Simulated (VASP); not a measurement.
# N (P6_3/mmc) in VASP: notebook

The runs below take N through single point, relaxation of cell and atoms, relaxation of the atoms, with PBEsol.

Program: VASP 6.6.1. These are calculated values, not measurements. Logs are shortened: lines on timing, memory, paths and dates and some standing lists are left out, and cuts for length are marked.

## 1. The cell of the first run

The structure is hexagonal, space group P6_3/mmc (No. 194). Conventional cell: a = 4.367 Å, b = 4.367 Å, c = 7.867 Å, α = 90.00°, β = 90.00°, γ = 120.00°. N (site symmetry 3m) has 1 N at 1.10 Å within 1.5 Å.

## 2. Single point, PBEsol (strain along c alone, the other axes held: +6.0 %, then relaxed in part)

INCAR reads:

```
SYSTEM = N
ALGO = Normal
EDIFF = 1E-7
ENCUT = 520
GGA = PS
ISIF = 2
ISMEAR = 0
LASPH = .TRUE.
LCHARG = .FALSE.
LREAL = .FALSE.
LWAVE = .FALSE.
NBANDS = 18
NELM = 60
PREC = Accurate
SIGMA = 0.02
```

KPOINTS reads:

```
k-points
0
G
  6 6 4
  0 0 0
```

POSCAR reads:

```
N
1.0
    4.3671061469      0.0000000000      0.0000000000
   -2.1835530734      3.7820248642      0.0000000000
    0.0000000000      0.0000000000      7.8671988561
N
4
Direct
    0.3333333333      0.6666666667      0.3199159036
    0.3333333333      0.6666666667      0.1800840964
    0.6666666667      0.3333333333      0.8199159036
    0.6666666667      0.3333333333      0.6800840964
```

Potentials or basis: VASP PAW PBE potentials, release 64 (N).

On the command line:

```console
cat potpaw_PBE.64/N/POTCAR > POTCAR
mpirun -np 1 vasp_std > vasp.out
```

OUTCAR:

```text
SYSTEM = N
   EDIFF = 1E-7
   ENCUT = 520
   GGA = PS
   ISIF = 2
   ISMEAR = 0
   LASPH = .TRUE.
   LREAL = .FALSE.
   NELM = 60
   PREC = Accurate

 ion  position               nearest neighbor table
   1  0.333  0.667  0.320-   2 1.10
   2  0.333  0.667  0.180-   1 1.10
   3  0.667  0.333  0.820-   4 1.10
   4  0.667  0.333  0.680-   3 1.10

  LATTYP: Found a hexagonal cell.
 ALAT       =     4.3671061469
 C/A-ratio  =     1.8014672855

  Lattice vectors:

 A1 = (   4.3671061469,   0.0000000000,   0.0000000000)
 A2 = (  -2.1835530734,   3.7820248642,   0.0000000000)
 A3 = (   0.0000000000,   0.0000000000,   7.8671988561)

Analysis of symmetry for initial positions (statically):
=====================================================================
 Subroutine PRICEL returns:
 Original cell was already a primitive cell.

 Routine SETGRP: Setting up the symmetry group for a
 hexagonal supercell.

 Subroutine GETGRP returns: Found 24 space group operations
 (whereof 12 operations were pure point group operations)
 out of a pool of 24 trial point group operations.

The static configuration has the point symmetry D_3d.
 The point group associated with its full space group is D_6h.

Analysis of symmetry for dynamics (positions and initial velocities):
=====================================================================
 Subroutine PRICEL returns:
 Original cell was already a primitive cell.

 Routine SETGRP: Setting up the symmetry group for a
 hexagonal supercell.

 Subroutine GETGRP returns: Found 24 space group operations
 (whereof 12 operations were pure point group operations)
 out of a pool of 24 trial point group operations.

The dynamic configuration has the point symmetry D_3d.
 The point group associated with its full space group is D_6h.

 Subroutine INISYM returns: Found 24 space group operations
 (whereof 12 operations are pure point group operations),
 and found     1 'primitive' translations

----------------------------------------------------------------------------------------

                                     Primitive cell

  volume of cell :     129.9386

  direct lattice vectors                    reciprocal lattice vectors
     4.367106147  0.000000000  0.000000000     0.228984588  0.132204313  0.000000000
    -2.183553073  3.782024864  0.000000000     0.000000000  0.264408627  0.000000000
     0.000000000  0.000000000  7.867198856     0.000000000  0.000000000  0.127110045

  length of vectors
     4.367106147  4.367106147  7.867198856     0.264408627  0.264408627  0.127110045

  position of ions in fractional coordinates (direct lattice)
     0.333333333  0.666666667  0.319915904
     0.333333333  0.666666667  0.180084096
     0.666666667  0.333333333  0.819915904
     0.666666667  0.333333333  0.680084096

  ion indices of the primitive-cell ions
   primitive index   ion index
                 1           1
                 2           2
                 3           3
                 4           4

----------------------------------------------------------------------------------------

 KPOINTS: k-points

Automatic generation of k-mesh.
 Grid dimensions read from file:
 generate k-points for:    6    6    4

 Generating k-lattice:

  Cartesian coordinates                     Fractional coordinates (reciprocal lattice)
     0.038164098  0.022034052  0.000000000     0.166666667  0.000000000  0.000000000
     0.000000000  0.044068104  0.000000000     0.000000000  0.166666667  0.000000000
     0.000000000  0.000000000  0.031777511     0.000000000  0.000000000  0.250000000

  Length of vectors
     0.044068104  0.044068104  0.031777511

  Shift w.r.t. Gamma in fractional coordinates (k-lattice)
     0.000000000  0.000000000  0.000000000

 Subroutine IBZKPT returns following result:
 ===========================================

 Found     21 irreducible k-points:

 Following reciprocal coordinates:
            Coordinates               Weight
  0.000000  0.000000  0.000000      1.000000
  0.166667  0.000000  0.000000      6.000000
  0.333333 -0.000000  0.000000      6.000000
  0.500000 -0.000000  0.000000      3.000000
  0.166667  0.166667  0.000000      6.000000
  0.333333  0.166667  0.000000     12.000000
[... 13 lines left out ...]
  0.333333  0.166667  0.500000     12.000000
  0.333333  0.333333  0.500000      2.000000
   k-points           NKPTS =     21   k-points in BZ     NKDIM =     21   number of bands    NBANDS=     18
   number of dos      NEDOS =    301   number of ions     NIONS =      4
   total plane-waves  NPLWV =  61440
   dimension x,y,z NGX =    32 NGY =   32 NGZ =   60
   dimension x,y,z NGXF=    64 NGYF=   64 NGZF=  120
   ions per type =               4
   NGX,Y,Z   is equivalent  to a cutoff of  12.18, 12.18, 12.68 a.u.
   NGXF,Y,Z  is equivalent  to a cutoff of  24.36, 24.36, 25.36 a.u.
 SYSTEM =  N
   PREC   = accura    normal or accurate (medium, high low for compatibility)
   ISTART =      0    job   : 0-new  1-cont  2-samecut
   ICHARG =      2    charge: 1-file 2-atom 10-const
   ISPIN  =      1    spin polarized calculation?
   LNONCOLLINEAR =      F non collinear calculations
   LSORBIT =      F    spin-orbit coupling
   LASPH  =      T    aspherical Exc in radial PAW
   ENCUT  =  520.0 eV  38.22 Ry    6.18 a.u.   8.12  8.12 14.63*2*pi/ulx,y,z
   NELM   =     60;   NELMIN=  2; NELMDL= -5     # of ELM steps
   EDIFF  = 0.1E-06   stopping-criterion for ELM
   LREAL  =      F    real-space projection
   EDIFFG = 0.1E-05   stopping-criterion for IOM
   NSW    =      0    number of steps for IOM
   IBRION =     -1    ionic relax: 0-MD 1-quasi-New 2-CG
   NFREE  =      0    steps in history (QN), initial steepest desc. (CG)
   ISIF   =      2    stress and relaxation
   ISYM   =      2    0-nonsym 1-usesym 2-fastsym
   POTIM  = 0.5000    time-step for ionic-motion
   TEBEG  =    0.0;   TEEND  =   0.0 temperature during run
   PSTRESS=    0.0 pullay stress
   NELECT =      20.0000    total number of electrons
   NUPDOWN=      -1.0000    fix difference up-down
   EMIN   =  10.00;   EMAX   =-10.00  energy-range for DOS
   EFERMI =   0.00;   METHOD = LEGACY
   ISMEAR =     0;   SIGMA  =   0.02  broadening in eV -4-tet -1-fermi 0-gaus
   EFERMI_NEDOS =   21; number of points for ismear=-14 and -15
   IALGO  =     38    algorithm
   IMIX   =      4    mixing-type and parameters
     AMIX     =   0.40;   BMIX     =  1.00
     AMIX_MAG =   1.60;   BMIX_MAG =  1.00
  volume/ion in A,a.u.               =      32.48       219.22
  Fermi-wavevector in a.u.,A,eV,Ry     =   0.877348  1.657948 10.472951  0.769740
  Thomas-Fermi vector in A             =   1.997285
   LORBIT       =      0    0 simple, 1 ext, 2 COOP (PROOUT), +10 PAW based schemes
   GGA     = PS    functional components
   LHFCALC =     F    Hartree Fock is set to
   AEXX    =    0.0000 exact exchange contribution
   IVDW    =     0    specifies the selected vdW correction
   LEPSILON=     F    determine dielectric tensor
   LRPA    =     F    only Hartree local field effects (RPA)
 non-spin polarized calculation
 Gauss-broadening in eV      SIGMA  =   0.02
  energy-cutoff  :      520.00
  volume of cell :      129.94
 maximum number of plane-waves:      3510
   NGX = 17   NGY = 17   NGZ = 29

 number of electron      20.0000007 magnetization

 Free energy of the ion-electron system (eV)
  ---------------------------------------------------
  ext. energy  EPLUGINS =         0.00000000
  ---------------------------------------------------
  free energy    TOTEN  =       -34.12382477 eV

  energy without entropy =      -34.12382477  energy(sigma->0) =      -34.12382477

 E-fermi :  -7.4011     XC(G=0):  -5.1043

 val. band max:       -7.5273078038   @ k =   0.0000   0.0000   0.0000
 cond. band min:      -0.0006483964   @ k =   0.3333   0.3333   0.0000
 fundamental gap:      7.5266594074
 Fermi energy:        -7.4010583328

 k-point     1 :       0.0000    0.0000    0.0000
  band No.  band energies     occupation
      1     -25.9346      2.00000
      2     -25.9273      2.00000
      3     -11.1484      2.00000
      4     -10.8000      2.00000
      5      -9.1834      2.00000
      6      -9.1834      2.00000
[... 10 lines left out ...]
     17       4.1409      0.00000
     18       8.7778      0.00000

 k-point     2 :       0.1667    0.0000    0.0000
  band No.  band energies     occupation
      1     -25.9322      2.00000
      2     -25.9258      2.00000
      3     -11.1171      2.00000
      4     -10.8103      2.00000
      5      -9.2316      2.00000
      6      -9.2027      2.00000
[... 10 lines left out ...]
     17       4.5622      0.00000
     18       7.3080      0.00000

 k-point     3 :       0.3333   -0.0000    0.0000
  band No.  band energies     occupation
      1     -25.9274      2.00000
      2     -25.9233      2.00000
      3     -11.0424      2.00000
      4     -10.8430      2.00000
      5      -9.3318      2.00000
      6      -9.2928      2.00000
[... 10 lines left out ...]
     17       5.5714      0.00000
     18       5.7161      0.00000

 k-point     4 :       0.5000   -0.0000    0.0000
  band No.  band energies     occupation
      1     -25.9247      2.00000
      2     -25.9222      2.00000
      3     -10.9878      2.00000
      4     -10.8764      2.00000
      5      -9.3795      2.00000
      6      -9.3330      2.00000
[... 312 lines left out ...]
      4     -10.9561      2.00000
      5      -9.2725      2.00000
      6      -9.2725      2.00000
[... 10 lines left out ...]
     17       6.5284      0.00000
     18       6.5284      0.00000

 k-point    20 :       0.3333    0.1667    0.5000
  band No.  band energies     occupation
      1     -25.9234      2.00000
      2     -25.9234      2.00000
      3     -10.9367      2.00000
      4     -10.9367      2.00000
      5      -9.3229      2.00000
      6      -9.3229      2.00000
[... 10 lines left out ...]
     17       5.4104      0.00000
     18       5.4104      0.00000

 k-point    21 :       0.3333    0.3333    0.5000
  band No.  band energies     occupation
      1     -25.9225      2.00000
      2     -25.9225      2.00000
      3     -10.9302      2.00000
      4     -10.9302      2.00000
      5      -9.2937      2.00000
      6      -9.2937      2.00000
[... 10 lines left out ...]
     17       4.8399      0.00000
     18       4.8399      0.00000

------------------------ aborting loop because EDIFF is reached ----------------------------------------

  FORCE on cell =-STRESS in cart. coord.  units (eV):
  Direction    XX          YY          ZZ          XY          YZ          ZX
  --------------------------------------------------------------------------------------
  -------------------------------------------------------------------------------------
  Total       -0.0964377     -0.0964377      3.8957795     -0.0000000     -0.0000000      0.0000000
  in kB       -1.1891022     -1.1891022     48.0359843     -0.0000000     -0.0000000      0.0000000
  external PRESSURE =      15.2192600 kB  Pullay stress =       0.0000000 kB

 VOLUME and BASIS-vectors are now :
 -----------------------------------------------------------------------------
  energy-cutoff  :      520.00
  volume of cell :      129.94
      direct lattice vectors                 reciprocal lattice vectors
     4.367106147  0.000000000  0.000000000     0.228984588  0.132204313  0.000000000
    -2.183553073  3.782024864  0.000000000     0.000000000  0.264408627  0.000000000
     0.000000000  0.000000000  7.867198856     0.000000000  0.000000000  0.127110045

 POSITION                                       TOTAL-FORCE (eV/Angst)
 -----------------------------------------------------------------------------------
     -0.00000      2.52135      2.51684         0.000000     -0.000000      1.868970
     -0.00000      2.52135      1.41676         0.000000      0.000000     -1.868970
      2.18355      1.26067      6.45044        -0.000000     -0.000000      1.868970
      2.18355      1.26067      5.35036        -0.000000      0.000000     -1.868970
 -----------------------------------------------------------------------------------
    total drift:                               -0.000000      0.000000     -0.000000

  FREE ENERGIE OF THE ION-ELECTRON SYSTEM (eV)
  ---------------------------------------------------
  free  energy   TOTEN  =       -34.1238247680 eV

  energy  without entropy=      -34.1238247680  energy(sigma->0) =      -34.12382477
```

Wall time 26 s (1 thread of AMD EPYC 9R45 (Zen 5), shared host); peak memory 0.2 GiB.

Results:

* Free energy: -34.1238 eV
* Pressure: 1.5 GPa
* Largest force: 1.869 eV/Å
* Band gap on the k mesh: 7.53 eV (least direct gap 7.62 eV)

Forces in eV/Å, atoms in the order of the input:
```
N    0.000  0.000  1.869
N    0.000  0.000 -1.869
N    0.000  0.000  1.869
N    0.000  0.000 -1.869
```

Stress tensor (GPa, compression positive):
```
-0.12  0.00  0.00
 0.00 -0.12  0.00
 0.00  0.00  4.80
```

Levels at points of the mesh, in eV from the valence-band top:
```csv
k point,band 8,band 9,band 10,band 11,band 12,band 13
"(0.00, 0.00, 0.00)",-1.62,-0.58,0.00,8.06,8.06,8.31
"(0.50, 0.00, 0.00)",-1.65,-0.27,-0.09,7.53,7.87,7.96
"(0.00, 0.00, 0.50)",-1.64,-0.28,-0.28,8.18,8.18,8.18
"(0.50, 0.00, 0.50)",-1.68,-0.19,-0.19,7.75,7.75,8.10
```

Caveat: the cell differs from its parent crystal (strain along c alone, the other axes held: +6.0 %, then relaxed in part); the standard files for N, O and F lose accuracy on very short bonds; this functional lacks dispersion, which holds the molecules together, so the pressure and a relaxed volume are unreliable; the PAW data sets were made with another functional, which shifts forces and pressure a little. A k mesh can miss the band edges.

## 3. Relaxation of cell and atoms, PBEsol

This run uses another cell than the first one, of 30.65 Å³/atom.

INCAR reads:

```
SYSTEM = N
  PREC = Accurate
  ENCUT = 600
  EDIFF = 1E-6
  ISMEAR = 0
  SIGMA = 0.02
  LREAL = .FALSE.
  LASPH = .TRUE.
  NELM = 100
  ALGO = Normal
  ISIF = 3
  LWAVE = .FALSE.
  LCHARG = .FALSE.
  GGA = PS
  IBRION = 2
  NSW = 100
  EDIFFG = -0.005
```

KPOINTS reads:

```
Automatic mesh
0
G
  6 6 4
  0 0 0
```

POSCAR reads:

```
N
1.0
    4.3671061469      0.0000000000      0.0000000000
   -2.1835530735      3.7820248642      0.0000000000
    0.0000000000      0.0000000000      7.4218857133
N
4
Direct
    0.3333333333      0.6666666667      0.3241073548
    0.3333333333      0.6666666667      0.1758926452
    0.6666666667      0.3333333333      0.8241073548
    0.6666666667      0.3333333333      0.6758926452
```

Potentials or basis: VASP PAW PBE potentials, release 64 (N).

On the command line:

```console
cat potpaw_PBE.64/N/POTCAR > POTCAR
mpirun -np 1 vasp_std > vasp.out
```

It took 5 min on 1 thread of AMD EPYC 9R45 (Zen 5), shared host; peak memory 0.23 GiB.

It converged, with:

```
Free energy                           : -34.1703 eV
Relaxed volume                        : 26.70 Å³/atom
Relaxed cell                          : a = 4.225 Å, b = 4.225 Å, c = 6.909 Å, α = 90.00°, β = 90.00°, γ = 120.00°
Space group after relaxing (to 0.1 Å) : P6_3/mmc (No. 194)
Pressure after relaxing               : 0.0 GPa
Band gap on the k mesh                : 6.89 eV (least direct gap 7.23 eV)
```

Forces on the atoms (eV/Å):
```
N    0.000  0.000 -0.003
N    0.000  0.000  0.003
N    0.000  0.000 -0.003
N    0.000  0.000  0.003
```

Final structure:
```yaml
crystal:
  lattice:
    - [4.22480, 0.00000, 0.00000]
    - [-2.11240, 3.65878, 0.00000]
    - [0.00000, 0.00000, 6.90889]
  atoms:
    - { symbol: N, position: [0.33333, 0.66667, 0.33041] }
    - { symbol: N, position: [0.33333, 0.66667, 0.16959] }
    - { symbol: N, position: [0.66667, 0.33333, 0.83041] }
    - { symbol: N, position: [0.66667, 0.33333, 0.66959] }
```

Levels at points of the mesh, in eV from the valence-band top:
```tsv
k point	band 6	band 7	band 8	band 9	band 10	band 11	band 12	band 13	band 14
(0.00, 0.00, 0.00)	-1.83	-1.72	-1.72	-1.11	0.00	7.58	7.58	8.08	8.08
(0.50, 0.00, 0.00)	-2.00	-1.92	-1.74	-0.58	-0.23	7.03	7.31	7.73	8.19
(0.00, 0.00, 0.50)	-1.78	-1.78	-1.78	-0.50	-0.50	7.82	7.82	7.82	7.82
(0.50, 0.00, 0.50)	-2.00	-1.83	-1.83	-0.45	-0.45	7.38	7.38	7.72	7.72
```

Caveat: the standard files for N, O and F lose accuracy on very short bonds; this functional lacks dispersion, which holds the molecules together, so the pressure and a relaxed volume are unreliable; the PAW data sets were made with another functional, which shifts forces and pressure a little.

## 4. Relaxation of the atoms, PBEsol (strain along c alone, the other axes held: -6.0 %)

INCAR reads:

```
PREC = Accurate
ENCUT = 520
EDIFF = 1E-7
ISMEAR = 0
SIGMA = 0.02
LREAL = False
LASPH = True
NELM = 100
ALGO = Normal
ISIF = 2
LWAVE = False
LCHARG = False
GGA = PS
IBRION = 2
NSW = 60
EDIFFG = -0.008
```

KPOINTS reads:

```
regular mesh
0
Gamma
  6 6 4
```

POSCAR reads:

```
N
1.0
    4.3671061469      0.0000000000      0.0000000000
   -2.1835530734      3.7820248642      0.0000000000
    0.0000000000      0.0000000000      6.9765725705
N
4
Direct
    0.3333333333      0.6666666667      0.3271942710
    0.3333333333      0.6666666667      0.1728057290
    0.6666666667      0.3333333333      0.8271942710
    0.6666666667      0.3333333333      0.6728057290
```

On the command line:

```console
cat potpaw_PBE.64/N/POTCAR > POTCAR
mpirun -np 1 vasp_std > vasp.out
```

Wall time 1.7 min (1 thread of AMD EPYC 9R45 (Zen 5), shared host); peak memory 0.19 GiB.

Results (log left out):

```
Free energy             : -34.1442 eV
Pressure after relaxing : -0.1 GPa
Band gap on the k mesh  : 7.02 eV (least direct gap 7.32 eV)
```

Stress tensor (GPa, compression positive):
```
-0.04  0.00  0.00
 0.00 -0.04  0.00
 0.00  0.00 -0.12
```

Final structure:
```
N
1.0
     4.36711    0.00000    0.00000
    -2.18355    3.78202    0.00000
     0.00000    0.00000    6.97657
N
4
Direct
  0.33333 0.66667 0.32967
  0.33333 0.66667 0.17033
  0.66667 0.33333 0.82967
  0.66667 0.33333 0.67033
```

Levels at points of the mesh, in eV from the valence-band top:
```
           k point  band 6  band 7  band 8  band 9  band 10  band 11  band 12  band 13  band 14
(0.00, 0.00, 0.00)   -1.78   -1.69   -1.69   -0.96     0.00     7.61     7.61     8.08     8.08
(0.50, 0.00, 0.00)   -1.90   -1.86   -1.70   -0.51    -0.21     7.15     7.37     7.78     8.18
(0.00, 0.00, 0.50)   -1.74   -1.74   -1.74   -0.44    -0.44     7.83     7.83     7.83     7.83
(0.50, 0.00, 0.50)   -1.91   -1.78   -1.78   -0.39    -0.39     7.46     7.46     7.75     7.75
```

Caveat: the cell differs from its parent crystal (strain along c alone, the other axes held: -6.0 %); the standard files for N, O and F lose accuracy on very short bonds; this functional lacks dispersion, which holds the molecules together, so the pressure and a relaxed volume are unreliable; the PAW data sets were made with another functional, which shifts forces and pressure a little.

## 5. The runs side by side

```csv
task,cell,cutoff (eV),gap on the mesh (eV),pressure (GPa)
single point,"a = 4.367, b = 4.367, c = 7.867 Å, angles 90.0, 90.0, 120.0°, 4 atoms, atomic positions A",520,7.53,1.5
relaxation of cell and atoms,"relaxed from a = 4.367, b = 4.367, c = 7.422 Å, angles 90.0, 90.0, 120.0°, 4 atoms, atomic positions B",600,6.89,0.0
relaxation of the atoms,"atoms relaxed from a = 4.367, b = 4.367, c = 6.977 Å, angles 90.0, 90.0, 120.0°, 4 atoms, atomic positions C",520,7.02,-0.1
```

Alike in all rows: level PBEsol; potentials or basis VASP PAW PBE potentials, release 64 (N); no spin polarisation; k mesh 6 × 6 × 4; smearing gaussian 0.02 eV.

Caveats: the standard files for N, O and F lose accuracy on very short bonds; this functional lacks dispersion, which holds the molecules together, so the pressure and a relaxed volume are unreliable; the PAW data sets were made with another functional, which shifts forces and pressure a little.

Absolute energies hang on the potentials; compare differences alone.
